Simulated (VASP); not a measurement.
Write the native input for VASP 6.6.1 that does the following.

| Item | Value |
| --- | --- |
| Task | relaxation of cell and atoms |
| Functional | LDA |
| Potentials or basis | VASP PAW LDA potentials, release 64 (Hf_pv, O) |
| Cutoff | 600 eV |
| k mesh | 8 × 8 × 8 |
| Occupations | gaussian, width 0.02 eV |
| Spin | no spin polarisation |
| Dipole correction | no |
| Further INCAR settings | ALGO = Normal; EDIFF = 1e-07; IBRION = 2; EDIFFG = -0.002; NSW = 100; ISIF = 3 |

The structure of HfO2 lies in POSCAR:

```
HfO2
1.0
    0.0000000000      2.5160796100      2.5160796100
    2.5160796100      0.0000000000      2.5160796100
    2.5160796100      2.5160796100      0.0000000000
Hf O
1 2
Direct
    0.0000000000      0.0000000000      0.0000000000
    0.7500000000      0.7500000000      0.7500000000
    0.2500000000      0.2500000000      0.2500000000
```

The input as run:

INCAR

```
ALGO = Normal
EDIFF = 1E-7
EDIFFG = -0.002
ENCUT = 600
GGA_COMPAT = F
IBRION = 2
ISIF = 3
ISMEAR = 0
LASPH = T
LCHARG = F
LREAL = F
LWAVE = F
NELM = 120
NELMIN = 4
NSW = 100
PREC = Accurate
SIGMA = 0.02
```

KPOINTS

```
k-points
0
Gamma
  8 8 8
```

Potentials or basis: VASP PAW LDA potentials, release 64 (Hf_pv, O).

Command:

```sh
$ cat potpaw_LDA.64/Hf_pv/POTCAR potpaw_LDA.64/O/POTCAR > POTCAR
$ mpirun -np 1 vasp_std > vasp.out
```

Results of the run:

The relaxed volume is 10.29 Å³/atom and the relaxed cell is a = 3.521 Å, b = 3.521 Å, c = 3.521 Å, α = 60.00°, β = 60.00°, γ = 60.00°. The space group after relaxing (to 0.1 Å) is Fm-3m (No. 225). The energy gained by relaxing is 8.8 meV/atom, the ionic steps are 6 and the pressure after relaxing is 0.0 GPa. The band gap on the k mesh is 3.74 eV.

Caveat: spin-orbit coupling is left out, which moves the levels of the heavy elements.

Run time: 85 s on 1 thread of Intel Xeon 8481C, on a shared host, peak memory 0.16 GiB.
